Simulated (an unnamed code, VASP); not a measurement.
# Si16O31: VASP beside the unnamed code

```
CELL_PARAMETERS angstrom
-5.08139 5.08139 7.09441
5.08139 -5.08139 7.09441
5.08139 5.08139 -7.09441
ATOMIC_POSITIONS crystal
Si 0.11406 0.10648 0.71407
Si 0.16384 0.62019 0.25538
Si 0.59693 0.11672 0.23173
Si 0.60236 0.61670 0.74240
Si 0.48573 0.23034 0.96949
Si 0.46509 0.73329 0.47156
Si 0.97708 0.27522 0.51077
Si 0.98929 0.76794 0.01759
Si 0.03799 0.23323 0.00773
Si 0.00679 0.73220 0.48544
Si 0.49999 0.24098 0.50917
Si 0.49622 0.74253 0.00963
Si 0.13119 0.13654 0.28903
Si 0.12199 0.65150 0.77474
Si 0.64984 0.11701 0.76051
Si 0.62379 0.60615 0.24681
O 0.10669 0.13794 0.88407
O 0.07468 0.64207 0.35984
O 0.55099 0.22996 0.37493
O 0.54589 0.72919 0.87389
O 0.99806 0.46579 0.62865
O 0.00163 0.95365 0.14804
O 0.52480 0.41565 0.12963
O 0.53411 0.92881 0.63309
O 0.30219 0.15921 0.78561
O 0.53663 0.64364 0.57739
O 0.79059 0.17867 0.33029
O 0.79804 0.65888 0.86583
O 0.31295 0.12805 0.38951
O 0.30356 0.64926 0.89218
O 0.84232 0.14480 0.87681
O 0.81629 0.63746 0.37849
O 0.11832 0.21747 0.18090
O 0.11737 0.73399 0.67018
O 0.61727 0.17802 0.62877
O 0.59843 0.65815 0.10905
O 0.09811 0.42514 0.09367
O 0.02594 0.91593 0.54105
O 0.51857 0.42681 0.64628
O 0.53893 0.93132 0.16530
O 0.09683 0.24987 0.44327
O 0.06832 0.76198 0.90930
O 0.61017 0.22712 0.91109
O 0.54961 0.70816 0.36120
O 0.50337 0.12113 0.04960
O 0.02011 0.21064 0.64154
O 0.09371 0.70692 0.14671
```

Alike in both runs: functional PBE; k mesh 1 × 1 × 1; occupations fermi-dirac, width 0.01 eV; no spin polarisation.

The unnamed code relaxed the structure, and its values are those at the end. VASP's run is a single point on that final structure, the one shown.

|  | VASP | unnamed code |
| --- | --- | --- |
| version | VASP 6.6.1 | unnamed code |
| potentials or method | VASP PAW PBE potentials, release 64 (Si, O), cutoff 520 eV | plane-wave PAW DFT |
| valence electrons in the cell | 250 | 250 |

VASP gave:

| Item | Value |
| --- | --- |
| rms of the force components (eV/Å) | 0.008 |

**Question.** Estimate the unnamed code's values.

**Answer.** rms of the force components (eV/Å): 0.001.

Run times:

- unnamed code: 22 s of wall time on 1 NVIDIA H100 GPU, with 4 threads of an AMD EPYC 7R13 (Zen 3).

Each time is that of a single run on a host shared with other jobs, which can slow it. The unnamed code's time covers its whole relaxation, of 31 steps. The unnamed code was a development build.
